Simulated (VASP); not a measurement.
# KNaICl (P4/mmm) in VASP: a series of runs

Runs on KNaICl. Level: LDA. Tasks: single point.

Everything below comes from runs of VASP 6.6.1. Logs are shortened: lines on timing, memory, paths and dates and some standing lists are left out, and cuts for length are marked.

### 1 The cell of the first run

Symmetry: P4/mmm, No. 123, tetragonal system. The conventional cell has a = 4.274 Å, b = 4.274 Å, c = 5.934 Å, α = 90.00°, β = 90.00°, γ = 90.00°. Within 3.9 Å of K (site symmetry 4/mmm) lie 2 I at 2.97 Å and 4 Cl at 3.02 Å. Within 3.9 Å of Na (site symmetry 4/mmm) lie 2 Cl at 2.97 Å and 4 I at 3.02 Å. Within 3.9 Å of I (site symmetry 4/mmm) lie 2 K at 2.97 Å and 4 Na at 3.02 Å. Within 3.9 Å of Cl (site symmetry 4/mmm) lie 2 Na at 2.97 Å and 4 K at 3.02 Å.

### 2 Single point, LDA (27.09 Å³/atom)

Input file INCAR:

```
SYSTEM = KNaICl
ALGO = Normal
EDIFF = 1E-6
ENCUT = 500
GGA_COMPAT = .False.
ISIF = 2
ISMEAR = 0
LASPH = .True.
LCHARG = .False.
LREAL = .False.
LWAVE = .False.
NBANDS = 23
NELM = 120
PREC = Accurate
SIGMA = 0.05
```

Input file KPOINTS:

```
k-points
0
Gamma
  6 6 4
  0 0 0
```

Input file POSCAR:

```
KNaICl
1.0
    4.2737736185      0.0000000000      0.0000000000
    0.0000000000      4.2737736185      0.0000000000
    0.0000000000      0.0000000000      5.9337072920
K Na I Cl
1 1 1 1
Direct
    0.5000000000      0.5000000000      0.5000000000
    0.0000000000      0.0000000000      0.0000000000
    0.5000000000      0.5000000000      0.0000000000
    0.0000000000      0.0000000000      0.5000000000
```

Potentials or basis: VASP PAW LDA potentials, release 64 (K_sv, Na_pv, I, Cl).

The run is started by

```console
cat potpaw_LDA.64/K_sv/POTCAR potpaw_LDA.64/Na_pv/POTCAR potpaw_LDA.64/I/POTCAR potpaw_LDA.64/Cl/POTCAR > POTCAR
mpirun -np 1 vasp_std > vasp.out
```

OUTCAR:

```text
SYSTEM = KNaICl
   EDIFF = 1E-6
   ENCUT = 500
   ISIF = 2
   ISMEAR = 0
   LASPH = .True.
   LREAL = .False.
   NELM = 120
   PREC = Accurate

 ion  position               nearest neighbor table
   1  0.500  0.500  0.500-   3 2.97   3 2.97   4 3.02   4 3.02   4 3.02   4 3.02
   2  0.000  0.000  0.000-   3 3.02   3 3.02   3 3.02   3 3.02
   3  0.500  0.500  0.000-   1 2.97   1 2.97   2 3.02   2 3.02   2 3.02   2 3.02
   4  0.000  0.000  0.500-   1 3.02   1 3.02   1 3.02   1 3.02

  LATTYP: Found a simple tetragonal cell.
 ALAT       =     4.2737736185
 C/A-ratio  =     1.3884000000

  Lattice vectors:

 A1 = (   4.2737736185,   0.0000000000,   0.0000000000)
 A2 = (   0.0000000000,   4.2737736185,   0.0000000000)
 A3 = (   0.0000000000,   0.0000000000,   5.9337072920)

Analysis of symmetry for initial positions (statically):
=====================================================================
 Subroutine PRICEL returns:
 Original cell was already a primitive cell.

 Routine SETGRP: Setting up the symmetry group for a
 simple tetragonal supercell.

 Subroutine GETGRP returns: Found 16 space group operations
 (whereof 16 operations were pure point group operations)
 out of a pool of 16 trial point group operations.

The static configuration has the point symmetry D_4h.

Analysis of symmetry for dynamics (positions and initial velocities):
=====================================================================
 Subroutine PRICEL returns:
 Original cell was already a primitive cell.

 Routine SETGRP: Setting up the symmetry group for a
 simple tetragonal supercell.

 Subroutine GETGRP returns: Found 16 space group operations
 (whereof 16 operations were pure point group operations)
 out of a pool of 16 trial point group operations.

The dynamic configuration has the point symmetry D_4h.

 Subroutine INISYM returns: Found 16 space group operations
 (whereof 16 operations are pure point group operations),
 and found     1 'primitive' translations

----------------------------------------------------------------------------------------

                                     Primitive cell

  volume of cell :     108.3800

  direct lattice vectors                    reciprocal lattice vectors
     4.273773618  0.000000000  0.000000000     0.233985253  0.000000000  0.000000000
     0.000000000  4.273773618  0.000000000     0.000000000  0.233985253  0.000000000
     0.000000000  0.000000000  5.933707292     0.000000000  0.000000000  0.168528704

  length of vectors
     4.273773618  4.273773618  5.933707292     0.233985253  0.233985253  0.168528704

  position of ions in fractional coordinates (direct lattice)
     0.500000000  0.500000000  0.500000000
     0.000000000  0.000000000  0.000000000
     0.500000000  0.500000000  0.000000000
     0.000000000  0.000000000  0.500000000

  ion indices of the primitive-cell ions
   primitive index   ion index
                 1           1
                 2           2
                 3           3
                 4           4

----------------------------------------------------------------------------------------

 KPOINTS: k-points

Automatic generation of k-mesh.
 Grid dimensions read from file:
 generate k-points for:    6    6    4

 Generating k-lattice:

  Cartesian coordinates                     Fractional coordinates (reciprocal lattice)
     0.038997542  0.000000000  0.000000000     0.166666667  0.000000000  0.000000000
     0.000000000  0.038997542  0.000000000     0.000000000  0.166666667  0.000000000
     0.000000000  0.000000000  0.042132176     0.000000000  0.000000000  0.250000000

  Length of vectors
     0.038997542  0.038997542  0.042132176

  Shift w.r.t. Gamma in fractional coordinates (k-lattice)
     0.000000000  0.000000000  0.000000000

 Subroutine IBZKPT returns following result:
 ===========================================

 Found     30 irreducible k-points:

 Following reciprocal coordinates:
            Coordinates               Weight
  0.000000  0.000000  0.000000      1.000000
  0.166667  0.000000  0.000000      4.000000
  0.333333  0.000000  0.000000      4.000000
  0.500000  0.000000  0.000000      2.000000
  0.166667  0.166667  0.000000      4.000000
  0.333333  0.166667  0.000000      8.000000
[... 16 lines left out ...]
  0.333333  0.000000  0.500000      4.000000
  0.500000  0.000000  0.500000      2.000000
 [... further k-points ...]
   k-points           NKPTS =     30   k-points in BZ     NKDIM =     30   number of bands    NBANDS=     23
   number of dos      NEDOS =    301   number of ions     NIONS =      4
   total plane-waves  NPLWV =  49152
   dimension x,y,z NGX =    32 NGY =   32 NGZ =   48
   dimension x,y,z NGXF=    64 NGYF=   64 NGZF=   96
   ions per type =               1   1   1   1
   NGX,Y,Z   is equivalent  to a cutoff of  12.45, 12.45, 13.45 a.u.
   NGXF,Y,Z  is equivalent  to a cutoff of  24.90, 24.90, 26.90 a.u.
 SYSTEM =  KNaICl
   PREC   = accura    normal or accurate (medium, high low for compatibility)
   ISTART =      0    job   : 0-new  1-cont  2-samecut
   ICHARG =      2    charge: 1-file 2-atom 10-const
   ISPIN  =      1    spin polarized calculation?
   LNONCOLLINEAR =      F non collinear calculations
   LSORBIT =      F    spin-orbit coupling
   LASPH  =      T    aspherical Exc in radial PAW
   ENCUT  =  500.0 eV  36.75 Ry    6.06 a.u.   7.79  7.79 10.82*2*pi/ulx,y,z
   NELM   =    120;   NELMIN=  2; NELMDL= -5     # of ELM steps
   EDIFF  = 0.1E-05   stopping-criterion for ELM
   LREAL  =      F    real-space projection
   EDIFFG = 0.1E-04   stopping-criterion for IOM
   NSW    =      0    number of steps for IOM
   IBRION =     -1    ionic relax: 0-MD 1-quasi-New 2-CG
   NFREE  =      0    steps in history (QN), initial steepest desc. (CG)
   ISIF   =      2    stress and relaxation
   ISYM   =      2    0-nonsym 1-usesym 2-fastsym
   POTIM  = 0.5000    time-step for ionic-motion
   TEBEG  =    0.0;   TEEND  =   0.0 temperature during run
   PSTRESS=    0.0 pullay stress
   NELECT =      30.0000    total number of electrons
   NUPDOWN=      -1.0000    fix difference up-down
   EMIN   =  10.00;   EMAX   =-10.00  energy-range for DOS
   EFERMI =   0.00;   METHOD = LEGACY
   ISMEAR =     0;   SIGMA  =   0.05  broadening in eV -4-tet -1-fermi 0-gaus
   EFERMI_NEDOS =   21; number of points for ismear=-14 and -15
   IALGO  =     38    algorithm
   IMIX   =      4    mixing-type and parameters
     AMIX     =   0.40;   BMIX     =  1.00
     AMIX_MAG =   1.60;   BMIX_MAG =  1.00
  volume/ion in A,a.u.               =      27.09       182.85
  Fermi-wavevector in a.u.,A,eV,Ry     =   1.066921  2.016188 15.487785  1.138320
  Thomas-Fermi vector in A             =   2.202521
   LORBIT       =      0    0 simple, 1 ext, 2 COOP (PROOUT), +10 PAW based schemes
   GGA     = CA    functional components
   LHFCALC =     F    Hartree Fock is set to
   AEXX    =    0.0000 exact exchange contribution
   IVDW    =     0    specifies the selected vdW correction
   LEPSILON=     F    determine dielectric tensor
   LRPA    =     F    only Hartree local field effects (RPA)
 non-spin polarized calculation
 Gauss-broadening in eV      SIGMA  =   0.05
  energy-cutoff  :      500.00
  volume of cell :      108.38
 maximum number of plane-waves:      2768
 NGX is ok and might be reduce to    32

 number of electron      29.9999982 magnetization

 Free energy of the ion-electron system (eV)
  ---------------------------------------------------
  ext. energy  EPLUGINS =         0.00000000
  ---------------------------------------------------
  free energy    TOTEN  =       -13.02048966 eV

  energy without entropy =      -13.02048966  energy(sigma->0) =      -13.02048966

 E-fermi :   0.9899     XC(G=0):  -8.8574

 val. band max:        0.6806878822   @ k =   0.0000   0.0000   0.0000
 cond. band min:       4.8481097672   @ k =   0.0000   0.0000   0.0000
 fundamental gap:      4.1674218850
 Fermi energy:         0.9898571244

 k-point     1 :       0.0000    0.0000    0.0000
  band No.  band energies     occupation
      1     -26.5531      2.00000
      2     -21.3245      2.00000
      3     -21.3245      2.00000
      4     -21.2925      2.00000
      5     -12.1668      2.00000
      6     -10.6252      2.00000
[... 15 lines left out ...]
     22       9.3456      0.00000
     23       9.4048      0.00000

 k-point     2 :       0.1667    0.0000    0.0000
  band No.  band energies     occupation
      1     -26.5511      2.00000
      2     -21.3266      2.00000
      3     -21.3241      2.00000
      4     -21.2924      2.00000
      5     -12.2221      2.00000
      6     -10.6201      2.00000
[... 15 lines left out ...]
     22       9.5059      0.00000
     23       9.6588      0.00000

 k-point     3 :       0.3333    0.0000    0.0000
  band No.  band energies     occupation
      1     -26.5472      2.00000
      2     -21.3309      2.00000
      3     -21.3232      2.00000
      4     -21.2921      2.00000
      5     -12.3243      2.00000
      6     -10.6100      2.00000
[... 15 lines left out ...]
     22       9.5577      0.00000
     23       9.7696      0.00000

 k-point     4 :       0.5000    0.0000    0.0000
  band No.  band energies     occupation
      1     -26.5452      2.00000
      2     -21.3331      2.00000
      3     -21.3228      2.00000
      4     -21.2920      2.00000
      5     -12.3720      2.00000
      6     -10.6049      2.00000
[... 15 lines left out ...]
     22       9.4649      0.00000
     23       9.4675      0.00000

 k-point     5 :       0.1667    0.1667    0.0000
  band No.  band energies     occupation
      1     -26.5492      2.00000
      2     -21.3264      2.00000
      3     -21.3259      2.00000
      4     -21.2923      2.00000
      5     -12.2430      2.00000
      6     -10.6153      2.00000
[... 15 lines left out ...]
     22       9.4068      0.00000
     23       9.5844      0.00000

 k-point     6 :       0.3333    0.1667    0.0000
  band No.  band energies     occupation
      1     -26.5454      2.00000
      2     -21.3303      2.00000
      3     -21.3251      2.00000
      4     -21.2920      2.00000
      5     -12.2866      2.00000
      6     -10.6057      2.00000
[... 15 lines left out ...]
     22      10.0621      0.00000
     23      10.6247      0.00000

 k-point     7 :       0.5000    0.1667    0.0000
  band No.  band energies     occupation
      1     -26.5435      2.00000
      2     -21.3323      2.00000
      3     -21.3247      2.00000
      4     -21.2919      2.00000
      5     -12.3091      2.00000
      6     -10.6009      2.00000
[... 353 lines left out ...]
     22      10.1721      0.00000
     23      10.6019      0.00000

 k-point    21 :       0.0000    0.0000    0.5000
  band No.  band energies     occupation
      1     -26.5527      2.00000
      2     -21.3245      2.00000
      3     -21.3245      2.00000
      4     -21.2934      2.00000
      5     -12.1442      2.00000
      6     -11.3681      2.00000
[... 15 lines left out ...]
     22       9.9102      0.00000
     23      10.0382      0.00000

 k-point    22 :       0.1667    0.0000    0.5000
  band No.  band energies     occupation
      1     -26.5507      2.00000
      2     -21.3266      2.00000
      3     -21.3241      2.00000
      4     -21.2932      2.00000
      5     -12.2032      2.00000
      6     -11.3398      2.00000
[... 15 lines left out ...]
     22       9.8566      0.00000
     23       9.8680      0.00000

 k-point    23 :       0.3333    0.0000    0.5000
  band No.  band energies     occupation
      1     -26.5468      2.00000
      2     -21.3310      2.00000
      3     -21.3232      2.00000
      4     -21.2930      2.00000
      5     -12.3110      2.00000
      6     -11.2832      2.00000
[... 15 lines left out ...]
     22      10.1383      0.00000
     23      10.3279      0.00000

 k-point    24 :       0.5000    0.0000    0.5000
  band No.  band energies     occupation
      1     -26.5448      2.00000
      2     -21.3331      2.00000
      3     -21.3228      2.00000
      4     -21.2929      2.00000
      5     -12.3609      2.00000
      6     -11.2550      2.00000
[... 15 lines left out ...]
     22      10.5108      0.00000
     23      10.5210      0.00000

 [... further k-points ...]

------------------------ aborting loop because EDIFF is reached ----------------------------------------

  FORCE on cell =-STRESS in cart. coord.  units (eV):
  Direction    XX          YY          ZZ          XY          YZ          ZX
  --------------------------------------------------------------------------------------
  -------------------------------------------------------------------------------------
  Total        0.9758405      0.9758405      4.9622472      0.0000000      0.0000000     -0.0000000
  in kB       14.4258129     14.4258129     73.3567078      0.0000000      0.0000000     -0.0000000
  external PRESSURE =      34.0694445 kB  Pullay stress =       0.0000000 kB

 VOLUME and BASIS-vectors are now :
 -----------------------------------------------------------------------------
  energy-cutoff  :      500.00
  volume of cell :      108.38
      direct lattice vectors                 reciprocal lattice vectors
     4.273773618  0.000000000  0.000000000     0.233985253  0.000000000  0.000000000
     0.000000000  4.273773618  0.000000000     0.000000000  0.233985253  0.000000000
     0.000000000  0.000000000  5.933707292     0.000000000  0.000000000  0.168528704

 POSITION                                       TOTAL-FORCE (eV/Angst)
 -----------------------------------------------------------------------------------
      2.13689      2.13689      2.96685         0.000000      0.000000      0.000000
      0.00000      0.00000      0.00000         0.000000      0.000000      0.000000
      2.13689      2.13689      0.00000         0.000000      0.000000      0.000000
      0.00000      0.00000      2.96685         0.000000      0.000000      0.000000
 -----------------------------------------------------------------------------------
    total drift:                                0.000000     -0.000000     -0.000000

  FREE ENERGIE OF THE ION-ELECTRON SYSTEM (eV)
  ---------------------------------------------------
  free  energy   TOTEN  =       -13.0204896552 eV

  energy  without entropy=      -13.0204896552  energy(sigma->0) =      -13.02048966
```

Run time: 42 s. Hardware: 1 thread of Intel Xeon 8481C, shared host; peak memory 0.23 GiB.

Results:

* Free energy: -13.0205 eV
* Pressure: 3.4 GPa
* Band gap on the k mesh: 4.17 eV

Caveat: the stress differs along the axes, from 1 to 7 GPa; spin-orbit coupling is left out, which moves the levels of the heavy elements.

### 3 Single point, LDA (28.71 Å³/atom)

This run uses another cell than the first one, of 28.71 Å³/atom.

Input file INCAR:

```
SYSTEM = KNaICl
PREC = Accurate
ENCUT = 500
EDIFF = 1E-6
ISMEAR = 0
SIGMA = 0.05
LREAL = .FALSE.
LASPH = .TRUE.
NELM = 120
ALGO = Normal
ISIF = 2
LWAVE = .FALSE.
LCHARG = .FALSE.
NBANDS = 23
GGA_COMPAT = .FALSE.
```

Input file KPOINTS:

```
Automatic mesh
0
G
  6 6 4
  0 0 0
```

Input file POSCAR:

```
KNaICl
1.0
    4.3185170347      0.0000000000      0.0000000000
    0.0000000000      4.3185170347      0.0000000000
    0.0000000000      0.0000000000      6.1582052915
K Na I Cl
1 1 1 1
Direct
    0.5000000000      0.5000000000      0.5000000000
    0.0000000000      0.0000000000      0.0000000000
    0.5000000000      0.5000000000      0.0000000000
    0.0000000000      0.0000000000      0.5000000000
```

Potentials or basis: VASP PAW LDA potentials, release 64 (K_sv, Na_pv, I, Cl).

The run is started by

```console
cat potpaw_LDA.64/K_sv/POTCAR potpaw_LDA.64/Na_pv/POTCAR potpaw_LDA.64/I/POTCAR potpaw_LDA.64/Cl/POTCAR > POTCAR
mpirun -np 1 vasp_std > vasp.out
```

Run time: 79 s. Hardware: 1 thread of Intel Xeon 8481C, shared host; peak memory 0.23 GiB.

The run converged. Its results:

* Free energy: -13.1695 eV
* Pressure: 1.4 GPa
* Band gap on the k mesh: 4.12 eV

Stress tensor (GPa, compression positive):
```
0.40 0.00 0.00
0.00 0.40 0.00
0.00 0.00 3.34
```

Levels at points of the mesh, in eV from the valence-band top:
```csv
k point,band 13,band 14,band 15,band 16,band 17,band 18
"(0.00, 0.00, 0.00)",-0.05,-0.05,0.00,4.12,5.47,6.46
"(0.50, 0.00, 0.00)",-0.93,-0.36,-0.03,6.31,6.34,7.55
"(0.50, 0.50, 0.00)",-0.74,-0.74,-0.08,4.77,5.37,5.37
"(0.00, 0.00, 0.50)",-0.65,-0.23,-0.23,5.33,6.21,6.32
"(0.50, 0.00, 0.50)",-0.62,-0.61,-0.08,5.61,5.93,8.18
"(0.50, 0.50, 0.50)",-1.06,-1.06,-0.77,5.69,7.29,7.29
```

Caveat: spin-orbit coupling is left out, which moves the levels of the heavy elements.

(Continued in part 2 of 2.)
